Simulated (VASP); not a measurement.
# In (Cmce) in VASP: further runs, part 2 of 2

VASP 6.6.1. The steps go on from the part before.

## Step 4: Relaxation of cell and atoms, PBE

Input file INCAR:

```
SYSTEM = In
PREC     = Accurate       ! precision mode
ENCUT    = 600            ! plane-wave cutoff, eV
EDIFF    = 1E-7           ! SCF threshold, eV
ISMEAR   = 0              ! smearing method
SIGMA    = 0.1            ! smearing width, eV
LREAL    = .FALSE.        ! projectors in reciprocal space
LASPH    = .TRUE.         ! aspherical terms in the spheres
NELM     = 60             ! most SCF steps
ALGO     = Fast           ! electronic algorithm
ISIF     = 3              ! what is computed and relaxed
LWAVE    = .FALSE.        ! write WAVECAR
LCHARG   = .FALSE.        ! write CHGCAR
GGA      = PE             ! functional
IBRION   = 2              ! ionic algorithm
NSW      = 90             ! ionic steps
EDIFFG   = -0.04          ! ionic threshold
```

Input file KPOINTS:

```
Automatic mesh
0
G
  4 4 4
  0 0 0
```

Input file POSCAR:

```
In
1.0
    2.5398961735     -4.3046529956      0.0000000000
    2.5398961735      4.3046529956      0.0000000000
    0.0000000000      0.0000000000      5.0865493369
In
4
Direct
    0.1525000000      0.8475000000      0.0785000000
    0.6525000000      0.3475000000      0.4215000000
    0.8475000000      0.1525000000      0.9215000000
    0.3475000000      0.6525000000      0.5785000000
```

On the command line:

```console
$ cat potpaw_PBE.64/In_d/POTCAR > POTCAR
$ mpirun -np 1 vasp_std > vasp.out
```

Wall time 6.1 min (1 thread of Intel Xeon Platinum 8559C (Emerald Rapids), shared host); peak memory 0.28 GiB.

It converged, with:

* Free energy: -10.0772 eV
* Relaxed volume: 30.40 Å³/atom
* Relaxed cell: a = 5.157 Å, b = 5.157 Å, c = 5.208 Å, α = 90.00°, β = 90.00°, γ = 118.59°
* Space group after relaxing (to 0.1 Å): Cmce (No. 64)
* Energy gained by relaxing: 40.5 meV/atom
* Ionic steps: 6
* Pressure after relaxing: 0.0 GPa
* Largest force after relaxing: 0.018 eV/Å
* Band gap on the k mesh: zero (bands 26 and 27 overlap by 1.14 eV)

Forces in eV/Å, atoms in the order of the input:
```
In   0.000 -0.015  0.010
In   0.000 -0.015 -0.010
In   0.000  0.015 -0.010
In   0.000  0.015  0.010
```

Stress tensor (GPa, compression positive):
```
-0.07  0.00  0.00
 0.00  0.06  0.00
 0.00  0.00  0.11
```

Step by step:
| step | energy change (eV) | largest force (eV/Å) | pressure (GPa) | volume (Å³) |
| --- | --- | --- | --- | --- |
| 1 | 0.0000 | 0.5806 | 3.76 | 111.23 |
| 2 | -0.1517 | 0.1031 | -0.14 | 122.05 |
| 3 | -0.1518 | 0.1141 | 0.16 | 121.67 |
| 4 | -0.1566 | 0.1049 | -0.10 | 121.92 |
| 5 | -0.1598 | 0.0901 | -0.19 | 122.30 |
| 6 | -0.1619 | 0.0181 | 0.03 | 121.59 |

Final structure:
```
In
1.0
     2.63303   -4.43371    0.00000
     2.63303    4.43371    0.00000
     0.00000    0.00000    5.20777
In
4
Direct
  0.15786 0.84214 0.07970
  0.65786 0.34214 0.42030
  0.84214 0.15786 0.92030
  0.34214 0.65786 0.57970
```

Levels at points of the mesh, in eV from the Fermi level:
| k point | band 22 | band 23 | band 24 | band 25 | band 26 | band 27 | band 28 | band 29 | band 30 | band 31 |
| --- | --- | --- | --- | --- | --- | --- | --- | --- | --- | --- |
| (0.00, 0.00, 0.00) | -3.73 | -3.00 | -2.03 | -1.30 | -0.42 | 0.58 | 0.93 | 1.16 | 3.71 | 4.26 |
| (0.50, 0.00, 0.00) | -7.02 | -2.98 | -2.98 | -0.93 | -0.93 | 0.70 | 0.70 | 3.23 | 3.23 | 4.38 |
| (0.50, 0.50, 0.00) | -5.77 | -3.85 | -2.47 | -1.66 | -1.07 | 1.12 | 1.33 | 2.28 | 3.02 | 3.67 |
| (0.00, 0.00, 0.50) | -7.45 | -0.85 | -0.85 | 0.09 | 0.09 | 0.11 | 0.11 | 1.70 | 1.70 | 3.41 |
| (0.50, 0.00, 0.50) | -5.95 | -5.08 | -5.08 | -1.12 | -1.12 | 0.50 | 0.50 | 5.51 | 5.51 | 6.23 |
| (0.50, 0.50, 0.50) | -6.24 | -4.37 | -4.37 | -0.84 | -0.84 | -0.80 | -0.80 | 5.17 | 5.17 | 6.06 |

Caveat: spin-orbit coupling is left out, which moves the levels of the heavy elements.

## Step 5: Single point, PBE

This run uses another cell than the first one, of 30.50 Å³/atom.

Input file INCAR:

```
ALGO     = Fast           # electronic algorithm
EDIFF    = 1E-6           # SCF threshold, eV
ENCUT    = 520            # plane-wave cutoff, eV
GGA      = PE             # functional
ISIF     = 2              # what is computed and relaxed
ISMEAR   = 0              # smearing method
LASPH    = True           # aspherical terms in the spheres
LCHARG   = False          # write CHGCAR
LREAL    = False          # projectors in reciprocal space
LWAVE    = False          # write WAVECAR
NBANDS   = 34             # bands
NELM     = 80             # most SCF steps
PREC     = Accurate       # precision mode
SIGMA    = 0.1            # smearing width, eV
```

Input file KPOINTS:

```
k-points
0
Gamma
  10 10 10
```

Input file POSCAR:

```
In
1.0
    2.6143402380     -4.4559855320      0.0000000000
    2.6143402380      4.4559855320      0.0000000000
    0.0000000000      0.0000000000      5.2370895424
In
4
Direct
    0.1568587702      0.8431412298      0.0796692165
    0.6568587702      0.3431412298      0.4203307835
    0.8431412298      0.1568587702      0.9203307835
    0.3431412298      0.6568587702      0.5796692165
```

Potentials or basis: VASP PAW PBE potentials, release 64 (In_d).

On the command line:

```console
$ cat potpaw_PBE.64/In_d/POTCAR > POTCAR
$ mpirun -np 1 vasp_std > vasp.out
```

OUTCAR:

```text
EDIFF = 1E-6
   ENCUT = 520
   GGA = PE
   ISIF = 2
   ISMEAR = 0
   LASPH = True
   LREAL = False
   NELM = 80
   PREC = Accurate

 ion  position               nearest neighbor table
   1  0.157  0.843  0.080-   3 2.92   4 3.10   4 3.10   2 3.17   2 3.17   3 3.21   3 3.21
   2  0.657  0.343  0.420-   4 2.92   3 3.10   3 3.10   1 3.17   1 3.17   4 3.21   4 3.21
   3  0.843  0.157  0.920-   1 2.92   2 3.10   2 3.10   4 3.17   4 3.17   1 3.21   1 3.21
   4  0.343  0.657  0.580-   2 2.92   1 3.10   1 3.10   3 3.17   3 3.17   2 3.21   2 3.21

[... 1086 lines left out ...]

 [... further k-points ...]
[... 5 lines left out ...]
  --------------------------------------------------------------------------------------
  -------------------------------------------------------------------------------------
  Total        0.0459861      0.0659134      0.0209719      0.0000000      0.0000000      0.0000000
  in kB        0.6038252      0.8654822      0.2753731      0.0000000      0.0000000      0.0000000
  external PRESSURE =       0.5815602 kB  Pullay stress =       0.0000000 kB

 VOLUME and BASIS-vectors are now :
 -----------------------------------------------------------------------------
  energy-cutoff  :      520.00
  volume of cell :      122.02
      direct lattice vectors                 reciprocal lattice vectors
     2.614340238 -4.455985532  0.000000000     0.191252842 -0.112208623  0.000000000
     2.614340238  4.455985532  0.000000000     0.191252842  0.112208623  0.000000000
     0.000000000  0.000000000  5.237089542     0.000000000  0.000000000  0.190945752

 POSITION                                       TOTAL-FORCE (eV/Angst)
 -----------------------------------------------------------------------------------
      2.61434      3.05806      0.41723         0.000000     -0.000923     -0.000159
      2.61434     -1.39792      2.20131         0.000000     -0.000923      0.000159
      2.61434     -3.05806      4.81985         0.000000      0.000923      0.000159
      2.61434      1.39792      3.03578         0.000000      0.000923     -0.000159
 -----------------------------------------------------------------------------------
    total drift:                                0.000000      0.000000     -0.000000

  FREE ENERGIE OF THE ION-ELECTRON SYSTEM (eV)
  ---------------------------------------------------
  free  energy   TOTEN  =        -9.9878625074 eV

  energy  without entropy=       -9.9817218327  energy(sigma->0) =       -9.98479217
```

stdout:

```text
POSCAR found type information on POSCAR In
 POSCAR found :  1 types and       4 ions
 scaLAPACK will be used
 LDA part: xc-table for (Slater+PW92), standard interpolation
 POSCAR, INCAR and KPOINTS ok, starting setup
 FFT: planning ... GRIDC
 FFT: planning ... GRID_SOFT
 FFT: planning ... GRID
 WAVECAR not read
 entering main loop
```

Wall time 6.9 min (1 thread of Intel Xeon Platinum 8559C (Emerald Rapids), shared host); peak memory 0.64 GiB.

What came out:

| Item | Value |
| --- | --- |
| Free energy | -9.9879 eV |
| Pressure | 0.1 GPa |
| Band gap on the k mesh | zero (bands 26 and 27 overlap by 1.06 eV) |

Levels at points of the mesh, in eV from the Fermi level:
| k point | band 22 | band 23 | band 24 | band 25 | band 26 | band 27 | band 28 | band 29 | band 30 | band 31 |
| --- | --- | --- | --- | --- | --- | --- | --- | --- | --- | --- |
| (0.00, 0.00, 0.00) | -3.78 | -3.08 | -1.93 | -1.26 | -0.50 | 0.53 | 0.95 | 1.15 | 3.73 | 4.23 |
| (0.50, 0.00, 0.00) | -7.00 | -3.04 | -3.04 | -0.96 | -0.96 | 0.65 | 0.65 | 3.17 | 3.17 | 4.30 |
| (0.50, 0.50, 0.00) | -5.82 | -3.79 | -2.43 | -1.76 | -1.12 | 1.10 | 1.21 | 2.33 | 3.01 | 3.62 |
| (0.00, 0.00, 0.50) | -7.47 | -0.81 | -0.81 | 0.07 | 0.07 | 0.13 | 0.13 | 1.64 | 1.64 | 3.40 |
| (0.50, 0.00, 0.50) | -5.95 | -5.08 | -5.08 | -1.15 | -1.15 | 0.43 | 0.43 | 5.57 | 5.57 | 6.09 |
| (0.50, 0.50, 0.50) | -6.27 | -4.40 | -4.40 | -0.81 | -0.81 | -0.73 | -0.73 | 5.02 | 5.02 | 6.05 |

Caveat: spin-orbit coupling is left out, which moves the levels of the heavy elements.

## Step 6: Relaxation of cell and atoms, PBE

This run uses another cell than the first one, of 30.43 Å³/atom.

Input file INCAR:

```
  ALGO = Fast
  EDIFF = 1E-6
  EDIFFG = -0.01
  ENCUT = 600
  GGA = PE
  IBRION = 2
  ISIF = 3
  ISMEAR = 0
  KPAR = 4
  LASPH = True
  LCHARG = False
  LREAL = False
  LWAVE = False
  NELM = 60
  NSW = 100
  PREC = Accurate
  SIGMA = 0.1
```

KPOINTS is that of step 5.

Input file POSCAR:

```
In
1.0
    2.6290414596     -4.4342636674      0.0000000000
    2.6290414596      4.4342636674      0.0000000000
    0.0000000000      0.0000000000      5.2202166195
In
4
Direct
    0.1579251485      0.8420748515      0.0809078063
    0.6579251485      0.3420748515      0.4190921937
    0.8420748515      0.1579251485      0.9190921937
    0.3420748515      0.6579251485      0.5809078063
```

Potentials or basis: VASP PAW PBE potentials, release 64 (In_d).

On the command line:

```console
$ cat potpaw_PBE.64/In_d/POTCAR > POTCAR
$ mpirun -np 4 vasp_std > vasp.out
```

It took 42 min on 4 MPI ranks of Oxide Virtual Turin-like, shared host; peak memory 0.71 GiB.

It converged, with:

```yaml
Free_energy: -9.9878 eV
Relaxed_volume: 30.52 Å³/atom
Relaxed_cell: a = 5.162 Å, b = 5.162 Å, c = 5.240 Å, α = 90.00°, β = 90.00°, γ = 119.03°
Space_group_after_relaxing_to_0.1_Å: Cmce (No. 64)
Energy_gained_by_relaxing: 0.4 meV/atom
Ionic_steps: 11
Pressure_after_relaxing: 0.0 GPa
Band_gap_on_the_k_mesh: zero (bands 26 and 27 overlap by 1.09 eV)
```

Forces in eV/Å, atoms in the order of the input:
```
In   0.000 -0.001 -0.002
In   0.000 -0.001  0.002
In   0.000  0.001  0.002
In   0.000  0.001 -0.002
```

Stress tensor (GPa, compression positive):
```
-0.05  0.00  0.00
 0.00  0.04  0.00
 0.00  0.00 -0.05
```

Step by step:
```
step  energy change (eV)  largest force (eV/Å)  pressure (GPa)  volume (Å³)
   1              0.0000                0.0625            0.15       121.71
   2             -0.0009                0.0276           -0.13       122.21
   3             -0.0009                0.0287           -0.05       122.22
   4             -0.0012                0.0181            0.08       122.06
   5             -0.0012                0.0182            0.01       122.03
   6             -0.0013                0.0149            0.08       121.96
   7             -0.0014                0.0069            0.10       121.84
   8             -0.0015                0.0030            0.02       122.02
   9             -0.0016                0.0036           -0.08       122.12
  10             -0.0016                0.0060            0.01       122.07
  11             -0.0016                0.0023           -0.02       122.10
```

Final structure:
```cif
data_structure
_symmetry_space_group_name_H-M 'P 1'
_symmetry_Int_Tables_number 1
_cell_length_a 5.1624
_cell_length_b 5.1624
_cell_length_c 5.2396
_cell_angle_alpha 90.000
_cell_angle_beta 90.000
_cell_angle_gamma 119.027
_cell_volume 122.10
loop_
_atom_site_label
_atom_site_type_symbol
_atom_site_fract_x
_atom_site_fract_y
_atom_site_fract_z
_atom_site_occupancy
In1 In 0.15696 0.84304 0.08078 1
In2 In 0.65696 0.34304 0.41922 1
In3 In 0.84304 0.15696 0.91922 1
In4 In 0.34304 0.65696 0.58078 1
```

Levels at points of the mesh, in eV from the Fermi level:
```
           k point  band 22  band 23  band 24  band 25  band 26  band 27  band 28  band 29  band 30  band 31
(0.00, 0.00, 0.00)    -3.78    -3.07    -1.94    -1.26    -0.47     0.57     0.95     1.14     3.73     4.25
(0.50, 0.00, 0.00)    -7.00    -3.02    -3.02    -0.97    -0.97     0.67     0.67     3.19     3.19     4.31
(0.50, 0.50, 0.00)    -5.81    -3.80    -2.43    -1.74    -1.11     1.10     1.22     2.32     3.02     3.60
(0.00, 0.00, 0.50)    -7.46    -0.82    -0.82     0.08     0.08     0.12     0.12     1.66     1.66     3.42
(0.50, 0.00, 0.50)    -5.95    -5.07    -5.07    -1.13    -1.13     0.45     0.45     5.56     5.56     6.09
(0.50, 0.50, 0.50)    -6.26    -4.38    -4.38    -0.82    -0.82    -0.74    -0.74     5.03     5.03     6.05
```

Caveat: spin-orbit coupling is left out, which moves the levels of the heavy elements.

## Step 7: Summary

```tsv
task	cell	k mesh	cutoff (eV)	gap on the mesh (eV)	pressure (GPa)	relaxed volume (Å³/atom)	largest force (eV/Å)
single point	a = 4.998, b = 4.998, c = 5.087 Å, angles 90.0, 90.0, 118.9°, 4 atoms, atomic positions A	4 × 4 × 4	520	none	3.7	-	0.58
single point	a = 5.155, b = 5.155, c = 5.220 Å, angles 90.0, 90.0, 118.7°, 4 atoms, atomic positions B	4 × 4 × 4	520	none	0.0	-	0.01
relaxation of cell and atoms	relaxed from a = 4.998, b = 4.998, c = 5.087 Å, angles 90.0, 90.0, 118.9°, 4 atoms, atomic positions A	4 × 4 × 4	600	none	0.0	30.40	0.02
single point	a = 5.166, b = 5.166, c = 5.237 Å, angles 90.0, 90.0, 119.2°, 4 atoms, atomic positions C	10 × 10 × 10	520	none	0.1	-	-
relaxation of cell and atoms	relaxed from a = 5.155, b = 5.155, c = 5.220 Å, angles 90.0, 90.0, 118.7°, 4 atoms, atomic positions B	10 × 10 × 10	600	none	0.0	30.52	-
```

Alike in all rows: level PBE; potentials or basis VASP PAW PBE potentials, release 64 (In_d); no spin polarisation; smearing gaussian 0.1 eV.

Caveats: spin-orbit coupling is left out, which moves the levels of the heavy elements; the cell stands under pressure (at least some runs).

Total energies depend on the potentials used, so only differences within one code and one set of settings carry meaning.
